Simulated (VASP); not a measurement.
# PbSe2 (R-3m) in VASP: a series of runs

Runs on PbSe2. Level: PBE. Tasks: single point.

Program: VASP 6.6.1. These are calculated values, not measurements. Logs are shortened: lines on timing, memory, paths and dates and some standing lists are left out, and cuts for length are marked.

## 1. The cell of the first run

The structure is trigonal, space group R-3m (No. 166). Conventional cell: a = 4.030 Å, b = 4.030 Å, c = 17.141 Å, α = 90.00°, β = 90.00°, γ = 120.00°. Pb (site symmetry -3m) has 6 Se at 2.86 Å within 3.8 Å. Se (site symmetry 3m) has 3 Pb at 2.86 Å and 3 Se at 3.33 Å within 3.8 Å.

## 2. Single point, PBE

File INCAR:

```
ALGO = Normal ; EDIFF = 1E-6
ENCUT = 500 ; GGA = PE
GGA_COMPAT = False ; ISIF = 2
ISMEAR = 1 ; LASPH = True
LCHARG = False ; LREAL = False
LWAVE = False ; NBANDS = 20
NELM = 120 ; PREC = Accurate
SIGMA = 0.5
```

File KPOINTS:

```
k-points
0
Gamma
  6 6 6
```

File POSCAR:

```
PbSe2
1.0
    2.0150468078      1.1633878169      5.7137171036
   -2.0150468078      1.1633878169      5.7137171036
    0.0000000000     -2.3267756338      5.7137171036
Pb Se
1 2
Direct
    0.0000000000      0.0000000000      0.0000000000
    0.2362761235      0.2362761235      0.2362761235
    0.7637238765      0.7637238765      0.7637238765
```

Potentials or basis: VASP PAW PBE potentials, release 64 (Pb_d, Se).

Launch:

```bash
$ cat potpaw_PBE.64/Pb_d/POTCAR potpaw_PBE.64/Se/POTCAR > POTCAR
$ mpirun -np 1 vasp_std > vasp.out
```

OUTCAR:

```text
EDIFF = 1E-6
   ENCUT = 500
   GGA = PE
   ISIF = 2
   ISMEAR = 1
   LASPH = True
   LREAL = False
   NELM = 120
   PREC = Accurate

 ion  position               nearest neighbor table
   1  0.000  0.000  0.000-   3 2.86   2 2.86   3 2.86   3 2.86   2 2.86   2 2.86
   2  0.236  0.236  0.236-   1 2.86   1 2.86   1 2.86
   3  0.764  0.764  0.764-   1 2.86   1 2.86   1 2.86

  LATTYP: Found a trigonal (rhomboedric) cell.
 ALAT       =     6.1693150341
 COS(alpha) =     0.7866334291

  Lattice vectors:

 A1 = (   2.0150468078,   1.1633878169,   5.7137171036)
 A2 = (  -2.0150468078,   1.1633878169,   5.7137171036)
 A3 = (   0.0000000000,  -2.3267756338,   5.7137171036)

Analysis of symmetry for initial positions (statically):
=====================================================================
 Subroutine PRICEL returns:
 Original cell was already a primitive cell.

 Routine SETGRP: Setting up the symmetry group for a
 trigonal (rhombohedral) supercell.

 Subroutine GETGRP returns: Found 12 space group operations
 (whereof 12 operations were pure point group operations)
 out of a pool of 12 trial point group operations.

The static configuration has the point symmetry D_3d.

Analysis of symmetry for dynamics (positions and initial velocities):
=====================================================================
 Subroutine PRICEL returns:
 Original cell was already a primitive cell.

 Routine SETGRP: Setting up the symmetry group for a
 trigonal (rhombohedral) supercell.

 Subroutine GETGRP returns: Found 12 space group operations
 (whereof 12 operations were pure point group operations)
 out of a pool of 12 trial point group operations.

The dynamic configuration has the point symmetry D_3d.

 Subroutine INISYM returns: Found 12 space group operations
 (whereof 12 operations are pure point group operations),
 and found     1 'primitive' translations

----------------------------------------------------------------------------------------

                                     Primitive cell

  volume of cell :      80.3673

  direct lattice vectors                    reciprocal lattice vectors
     2.015046808  1.163387817  5.713717104     0.248133194  0.143259766  0.058339138
    -2.015046808  1.163387817  5.713717104    -0.248133194  0.143259766  0.058339138
     0.000000000 -2.326775634  5.713717104     0.000000000 -0.286519532  0.058339138

  length of vectors
     6.169315034  6.169315034  6.169315034     0.292398525  0.292398525  0.292398525

  position of ions in fractional coordinates (direct lattice)
     0.000000000  0.000000000  0.000000000
     0.236276123  0.236276123  0.236276123
     0.763723877  0.763723877  0.763723877

  ion indices of the primitive-cell ions
   primitive index   ion index
                 1           1
                 2           2
                 3           3

----------------------------------------------------------------------------------------

 KPOINTS: k-points

Automatic generation of k-mesh.
 Grid dimensions read from file:
 generate k-points for:    6    6    6

 Generating k-lattice:

  Cartesian coordinates                     Fractional coordinates (reciprocal lattice)
     0.041355532  0.023876628  0.009723190     0.166666667  0.000000000  0.000000000
    -0.041355532  0.023876628  0.009723190     0.000000000  0.166666667  0.000000000
     0.000000000 -0.047753255  0.009723190     0.000000000  0.000000000  0.166666667

  Length of vectors
     0.048733088  0.048733088  0.048733088

  Shift w.r.t. Gamma in fractional coordinates (k-lattice)
     0.000000000  0.000000000  0.000000000

 Subroutine IBZKPT returns following result:
 ===========================================

 Found     32 irreducible k-points:

 Following reciprocal coordinates:
            Coordinates               Weight
  0.000000  0.000000  0.000000      1.000000
  0.166667  0.000000  0.000000      6.000000
  0.333333  0.000000 -0.000000      6.000000
  0.500000  0.000000  0.000000      3.000000
  0.166667  0.166667  0.000000      6.000000
  0.333333  0.166667  0.000000     12.000000
[... 16 lines left out ...]
  0.500000  0.500000  0.166667      6.000000
 -0.333333  0.500000  0.166667     12.000000
 [... further k-points ...]
   k-points           NKPTS =     32   k-points in BZ     NKDIM =     32   number of bands    NBANDS=     20
   number of dos      NEDOS =    301   number of ions     NIONS =      3
   total plane-waves  NPLWV = 110592
   dimension x,y,z NGX =    48 NGY =   48 NGZ =   48
   dimension x,y,z NGXF=    96 NGYF=   96 NGZF=   96
   ions per type =               1   2
   NGX,Y,Z   is equivalent  to a cutoff of  12.93, 12.93, 12.93 a.u.
   NGXF,Y,Z  is equivalent  to a cutoff of  25.87, 25.87, 25.87 a.u.
 SYSTEM =  unknown system
   PREC   = accura    normal or accurate (medium, high low for compatibility)
   ISTART =      0    job   : 0-new  1-cont  2-samecut
   ICHARG =      2    charge: 1-file 2-atom 10-const
   ISPIN  =      1    spin polarized calculation?
   LNONCOLLINEAR =      F non collinear calculations
   LSORBIT =      F    spin-orbit coupling
   LASPH  =      T    aspherical Exc in radial PAW
   ENCUT  =  500.0 eV  36.75 Ry    6.06 a.u.  11.25 11.25 11.25*2*pi/ulx,y,z
   NELM   =    120;   NELMIN=  2; NELMDL= -5     # of ELM steps
   EDIFF  = 0.1E-05   stopping-criterion for ELM
   LREAL  =      F    real-space projection
   EDIFFG = 0.1E-04   stopping-criterion for IOM
   NSW    =      0    number of steps for IOM
   IBRION =     -1    ionic relax: 0-MD 1-quasi-New 2-CG
   NFREE  =      0    steps in history (QN), initial steepest desc. (CG)
   ISIF   =      2    stress and relaxation
   ISYM   =      2    0-nonsym 1-usesym 2-fastsym
   POTIM  = 0.5000    time-step for ionic-motion
   TEBEG  =    0.0;   TEEND  =   0.0 temperature during run
   PSTRESS=    0.0 pullay stress
   NELECT =      26.0000    total number of electrons
   NUPDOWN=      -1.0000    fix difference up-down
   EMIN   =  10.00;   EMAX   =-10.00  energy-range for DOS
   EFERMI =   0.00;   METHOD = LEGACY
   ISMEAR =     1;   SIGMA  =   0.50  broadening in eV -4-tet -1-fermi 0-gaus
   EFERMI_NEDOS =   21; number of points for ismear=-14 and -15
   IALGO  =     38    algorithm
   IMIX   =      4    mixing-type and parameters
     AMIX     =   0.40;   BMIX     =  1.00
     AMIX_MAG =   1.60;   BMIX_MAG =  1.00
  volume/ion in A,a.u.               =      26.79       180.78
  Fermi-wavevector in a.u.,A,eV,Ry     =   1.123844  2.123757 17.184506  1.263026
  Thomas-Fermi vector in A             =   2.260513
   LORBIT       =      0    0 simple, 1 ext, 2 COOP (PROOUT), +10 PAW based schemes
   GGA     = PE    functional components
   LHFCALC =     F    Hartree Fock is set to
   AEXX    =    0.0000 exact exchange contribution
   IVDW    =     0    specifies the selected vdW correction
   LEPSILON=     F    determine dielectric tensor
   LRPA    =     F    only Hartree local field effects (RPA)
 non-spin polarized calculation
 Methfessel and Paxton  Order N= 1 SIGMA  =   0.50
  energy-cutoff  :      500.00
  volume of cell :       80.37
 maximum number of plane-waves:      2061
 NGX is ok and might be reduce to    48
   NGX = 23   NGY = 23   NGZ = 23

 number of electron      26.0000001 magnetization

 Free energy of the ion-electron system (eV)
  ---------------------------------------------------
  ext. energy  EPLUGINS =         0.00000000
  ---------------------------------------------------
  free energy    TOTEN  =       -10.66111241 eV

  energy without entropy =      -10.66354700  energy(sigma->0) =      -10.66192394

 E-fermi :   4.2092     XC(G=0):  -9.5707

 val. band max:        4.1541991562   @ k =  -0.1667   0.3333   0.1667
 cond. band min:       4.2097899704   @ k =  -0.3333   0.5000   0.1667
 fundamental gap:      0.0555908142
 Fermi energy:         4.2092475834

 k-point     1 :       0.0000    0.0000    0.0000
  band No.  band energies     occupation
      1     -12.3771      2.00000
      2     -12.3771      2.00000
      3     -12.3329      2.00000
      4     -12.3004      2.00000
      5     -12.3004      2.00000
      6      -9.6370      2.00000
[... 12 lines left out ...]
     19      12.2589     -0.00000
     20      12.2589     -0.00000

 k-point     2 :       0.1667    0.0000    0.0000
  band No.  band energies     occupation
      1     -12.4123      2.00000
      2     -12.3630      2.00000
      3     -12.3224      2.00000
      4     -12.3096      2.00000
      5     -12.2976      2.00000
      6      -9.3927      2.00000
[... 12 lines left out ...]
     19      12.7511     -0.00000
     20      12.8200     -0.00000

 k-point     3 :       0.3333    0.0000   -0.0000
  band No.  band energies     occupation
      1     -12.4906      2.00000
      2     -12.3479      2.00000
      3     -12.3342      2.00000
      4     -12.2869      2.00000
      5     -12.2783      2.00000
      6      -8.7133      2.00000
[... 12 lines left out ...]
     19      12.9007     -0.00000
     20      14.0764     -0.00000

 k-point     4 :       0.5000    0.0000    0.0000
  band No.  band energies     occupation
      1     -12.5303      2.00000
      2     -12.3465      2.00000
      3     -12.3417      2.00000
      4     -12.2730      2.00000
      5     -12.2624      2.00000
      6      -7.9156      2.00000
[... 12 lines left out ...]
     19      13.8021     -0.00000
     20      14.1750     -0.00000

 k-point     5 :       0.1667    0.1667    0.0000
  band No.  band energies     occupation
      1     -12.4123      2.00000
      2     -12.3629      2.00000
      3     -12.3215      2.00000
      4     -12.3102      2.00000
      5     -12.2975      2.00000
      6      -9.3683      2.00000
[... 12 lines left out ...]
     19      12.6240     -0.00000
     20      13.0384     -0.00000

 k-point     6 :       0.3333    0.1667    0.0000
  band No.  band energies     occupation
      1     -12.4563      2.00000
      2     -12.3654      2.00000
      3     -12.3196      2.00000
      4     -12.3080      2.00000
      5     -12.2808      2.00000
      6      -8.8853      2.00000
[... 12 lines left out ...]
     19      12.2939     -0.00000
     20      12.8664     -0.00000

 k-point     7 :       0.5000    0.1667    0.0000
  band No.  band energies     occupation
      1     -12.4975      2.00000
      2     -12.3768      2.00000
      3     -12.3264      2.00000
      4     -12.2862      2.00000
      5     -12.2690      2.00000
      6      -8.1051      2.00000
[... 12 lines left out ...]
     19      12.6598     -0.00000
     20      13.7507     -0.00000
[... 277 lines left out ...]
 k-point    20 :       0.5000    0.3333    0.1667
  band No.  band energies     occupation
      1     -12.4582      2.00000
      2     -12.3652      2.00000
      3     -12.3198      2.00000
      4     -12.3072      2.00000
      5     -12.2805      2.00000
      6      -8.6579      2.00000
[... 12 lines left out ...]
     19      11.6019     -0.00000
     20      13.1985     -0.00000

 k-point    21 :      -0.3333    0.3333    0.1667
  band No.  band energies     occupation
      1     -12.4980      2.00000
      2     -12.3766      2.00000
      3     -12.3264      2.00000
      4     -12.2860      2.00000
      5     -12.2685      2.00000
      6      -7.9214      2.00000
[... 12 lines left out ...]
     19      12.7492     -0.00000
     20      14.0541     -0.00000

 k-point    22 :      -0.1667    0.3333    0.1667
  band No.  band energies     occupation
      1     -12.4957      2.00000
      2     -12.3769      2.00000
      3     -12.3262      2.00000
      4     -12.2861      2.00000
      5     -12.2691      2.00000
      6      -8.2680      2.00000
[... 12 lines left out ...]
     19      12.8465     -0.00000
     20      13.5131     -0.00000

 k-point    23 :       0.5000    0.5000    0.1667
  band No.  band energies     occupation
      1     -12.4914      2.00000
      2     -12.3471      2.00000
      3     -12.3336      2.00000
      4     -12.2858      2.00000
      5     -12.2783      2.00000
      6      -8.4658      2.00000
[... 12 lines left out ...]
     19      12.5979     -0.00000
     20      13.7544     -0.00000

 k-point    24 :      -0.3333    0.5000    0.1667
  band No.  band energies     occupation
      1     -12.4974      2.00000
      2     -12.3765      2.00000
      3     -12.3262      2.00000
      4     -12.2858      2.00000
      5     -12.2684      2.00000
      6      -8.0460      2.00000
[... 12 lines left out ...]
     19      12.8396     -0.00000
     20      14.4008      0.00000

 [... further k-points ...]

------------------------ aborting loop because EDIFF is reached ----------------------------------------

  FORCE on cell =-STRESS in cart. coord.  units (eV):
  Direction    XX          YY          ZZ          XY          YZ          ZX
  --------------------------------------------------------------------------------------
  -------------------------------------------------------------------------------------
  Total        1.3119466      1.3119466      1.3834338      0.0000000      0.0000000      0.0000000
  in kB       26.1545404     26.1545404     27.5796875      0.0000000      0.0000000      0.0000000
  external PRESSURE =      26.6295894 kB  Pullay stress =       0.0000000 kB

 VOLUME and BASIS-vectors are now :
 -----------------------------------------------------------------------------
  energy-cutoff  :      500.00
  volume of cell :       80.37
      direct lattice vectors                 reciprocal lattice vectors
     2.015046808  1.163387817  5.713717104     0.248133194  0.143259766  0.058339138
    -2.015046808  1.163387817  5.713717104    -0.248133194  0.143259766  0.058339138
     0.000000000 -2.326775634  5.713717104     0.000000000 -0.286519532  0.058339138

 POSITION                                       TOTAL-FORCE (eV/Angst)
 -----------------------------------------------------------------------------------
      0.00000      0.00000      0.00000         0.000000      0.000000     -0.000000
      0.00000      0.00000      4.05004         0.000000      0.000000     -0.415739
      0.00000      0.00000     13.09111         0.000000     -0.000000      0.415739
 -----------------------------------------------------------------------------------
    total drift:                               -0.000000     -0.000000     -0.000000

  FREE ENERGIE OF THE ION-ELECTRON SYSTEM (eV)
  ---------------------------------------------------
  free  energy   TOTEN  =       -10.6611124055 eV

  energy  without entropy=      -10.6635469999  energy(sigma->0) =      -10.66192394
```

Run time: 74 s. Hardware: 1 thread of Intel Xeon (Emerald Rapids), shared host; peak memory 0.33 GiB.

What came out:

```yaml
Free_energy: -10.6611 eV
Pressure: 2.7 GPa
Largest_force: 0.416 eV/Å
Band_gap_on_the_k_mesh: zero (bands 13 and 14 overlap by 0.62 eV)
```

Forces on the atoms (eV/Å):
```
Pb   0.000  0.000  0.000
Se   0.000  0.000 -0.416
Se   0.000  0.000  0.416
```

Stress tensor (GPa, compression positive):
```
2.62 0.00 0.00
0.00 2.62 0.00
0.00 0.00 2.76
```

Caveat: semilocal functionals underestimate gaps, and a narrow one can read as zero; spin-orbit coupling is left out, which moves the levels of the heavy elements.

## 3. Single point, PBE

File INCAR:

```
SYSTEM = PbSe2
PREC = Accurate
ENCUT = 500
EDIFF = 1E-6
ISMEAR = 1
SIGMA = 0.05
LREAL = .False.
LASPH = .True.
NELM = 120
ALGO = Normal
ISIF = 2
LWAVE = .False.
LCHARG = .True.
GGA = PE
LELF = .True.
LVHAR = .True.
NBANDS = 20
GGA_COMPAT = .False.
```

File KPOINTS:

```
Automatic mesh
0
Gamma
  6 6 6
  0 0 0
```

POSCAR is that of step 2.

Potentials or basis: VASP PAW PBE potentials, release 64 (Pb_d, Se).

Launch:

```bash
$ cat potpaw_PBE.64/Pb_d/POTCAR potpaw_PBE.64/Se/POTCAR > POTCAR
$ mpirun -np 1 vasp_std > vasp.out
```

Run time: 93 s. Hardware: 1 thread of Intel Xeon 8481C, shared host; peak memory 0.34 GiB.

It converged, with:

| Quantity | Value |
| --- | --- |
| Free energy | -10.6615 eV |
| Pressure | 2.6 GPa |
| Largest force | 0.306 eV/Å |
| Band gap on the k mesh | zero (bands 13 and 14 overlap by 0.63 eV) |

Forces in eV/Å, atoms in the order of the input:
```
Pb   0.000  0.000  0.000
Se   0.000  0.000 -0.306
Se   0.000  0.000  0.306
```

Stress tensor (GPa, compression positive):
```
2.72 0.00 0.00
0.00 2.72 0.00
0.00 0.00 2.32
```

Levels at points of the mesh, in eV from the Fermi level:
```
           k point  band 10  band 11  band 12  band 13  band 14  band 15  band 16  band 17
(0.00, 0.00, 0.00)    -0.85    -0.69    -0.66    -0.66    -0.29     2.94     3.99     3.99
(0.50, 0.00, 0.00)    -2.88    -2.15    -1.99    -1.37     0.73     3.46     5.78     5.80
(0.50, 0.50, 0.00)    -2.70    -1.62    -1.24    -0.09     0.17     3.03     4.40     5.18
(0.50, 0.50, 0.50)    -1.30    -1.30    -0.21    -0.21     1.86     2.74     4.32     4.32
```

Caveat: semilocal functionals underestimate gaps, and a narrow one can read as zero; spin-orbit coupling is left out, which moves the levels of the heavy elements.

## 4. Single point, PBE

File INCAR:

```
PREC = Accurate ; ENCUT = 500
EDIFF = 1E-6 ; ISMEAR = -1
SIGMA = 0.02 ; LREAL = False
LASPH = True ; NELM = 120
ALGO = Normal ; ISIF = 2
LWAVE = False ; LCHARG = True
GGA = PE ; LELF = True
LVHAR = True ; NBANDS = 20
GGA_COMPAT = False
```

File KPOINTS:

```
Automatic mesh
0
Gamma
  6 6 6
```

POSCAR is that of step 3.

Launch:

```bash
$ cat potpaw_PBE.64/Pb_d/POTCAR potpaw_PBE.64/Se/POTCAR > POTCAR
$ mpirun -np 1 vasp_std > vasp.out
```

Run time: 76 s. Hardware: 1 thread of Intel Xeon 8481C, shared host; peak memory 0.34 GiB.

The run converged. Its results:

```
Free energy            : -10.6630 eV
Pressure               : 2.6 GPa
Largest force          : 0.322 eV/Å
Band gap on the k mesh : zero (bands 13 and 14 overlap by 0.63 eV)
```

Forces on the atoms (eV/Å):
```
Pb   0.000  0.000  0.000
Se   0.000  0.000 -0.322
Se   0.000  0.000  0.322
```

Stress tensor (GPa, compression positive):
```
2.71 0.00 0.00
0.00 2.71 0.00
0.00 0.00 2.39
```

Levels at points of the mesh, in eV from the Fermi level:
```csv
k point,band 9,band 10,band 11,band 12,band 13,band 14,band 15,band 16,band 17,band 18
"(0.00, 0.00, 0.00)",-0.85,-0.85,-0.69,-0.66,-0.66,-0.29,2.94,3.99,3.99,7.84
"(0.50, 0.00, 0.00)",-4.07,-2.88,-2.15,-1.99,-1.37,0.73,3.47,5.78,5.80,7.13
"(0.50, 0.50, 0.00)",-4.69,-2.70,-1.62,-1.24,-0.09,0.17,3.03,4.40,5.18,5.78
"(0.50, 0.50, 0.50)",-2.43,-1.30,-1.30,-0.21,-0.21,1.86,2.74,4.33,4.33,6.42
```

Caveat: semilocal functionals underestimate gaps, and a narrow one can read as zero; spin-orbit coupling is left out, which moves the levels of the heavy elements.

## 5. Summary

```tsv
smearing	gap on the mesh (eV)	pressure (GPa)	largest force (eV/Å)
methfessel-paxton 0.5 eV	none	2.7	0.42
methfessel-paxton 0.05 eV	none	2.6	0.31
fermi-dirac 0.02 eV	none	2.6	0.32
```

Alike in all rows: task single point; level PBE; potentials or basis VASP PAW PBE potentials, release 64 (Pb_d, Se); no spin polarisation; cell as given; k mesh 6 × 6 × 6; cutoff (eV) 500.

Caveats: semilocal functionals underestimate gaps, and a narrow one can read as zero; spin-orbit coupling is left out, which moves the levels of the heavy elements.

Absolute energies hang on the potentials; compare differences alone.

The gap in the log of VASP goes by the Fermi energy; the results here count the filled bands.